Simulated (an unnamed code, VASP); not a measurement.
# One calculation of SiHC, two programs

```
Si H C
1.0
     3.27890    0.00000    0.00000
     0.00000    3.27890    0.00000
     0.00000    0.00000    6.17074
Si H C
2 2 2
Direct
  0.50000 0.00000 0.50000
  0.00000 0.50000 0.00000
  0.00000 0.00000 0.75000
  0.00000 0.00000 0.25000
  0.50000 0.50000 0.00000
  0.50000 0.50000 0.50000
```

Change from the starting cell: species swapped into the HoCoC type (P4_2/mmc, No. 131).

Alike in both runs: task relaxation of cell and atoms; functional PBE; k mesh 6 × 6 × 4; occupations gaussian, width 0.1 eV; no spin polarisation.

|  | VASP | unnamed code |
| --- | --- | --- |
| version | VASP 6.6.1 | unnamed code |
| potentials or method | VASP PAW PBE potentials, release 64 (Si, H, C), cutoff 600 eV | scalar-relativistic, plane waves, PAW |
| valence electrons in the cell | 18 | 18 |

|  | VASP | unnamed code | unnamed code less VASP |
| --- | --- | --- | --- |
| gap on the k mesh at the Fermi level, each at its own relaxed structure (eV) | none | none | - |
| relaxed volume (Å³/atom) | 8.85 | 8.83 | -0.016 |
| relaxed cell length with the largest relative difference (Å) | 3.523 | 3.519 | -0.0043 |

A gap of «none» marks a metal or a gap that the smearing closes.

Noted on VASP's run: the volume moved by over 15 %.

Cost of the runs:

- unnamed code: 45 s of wall time on 1 thread of an Intel Xeon at 2.7 GHz, started by `dft run input.yaml --threads 1 --pin off --max-ram 2560MiB --backend cpu --events-out ev --progress --plain --runs-dir out`.

Each time is that of a single run on a host shared with other jobs, which can slow it. The unnamed code's time covers its whole relaxation, of 17 steps. The unnamed code was a development build. These times show the scale of the cost.
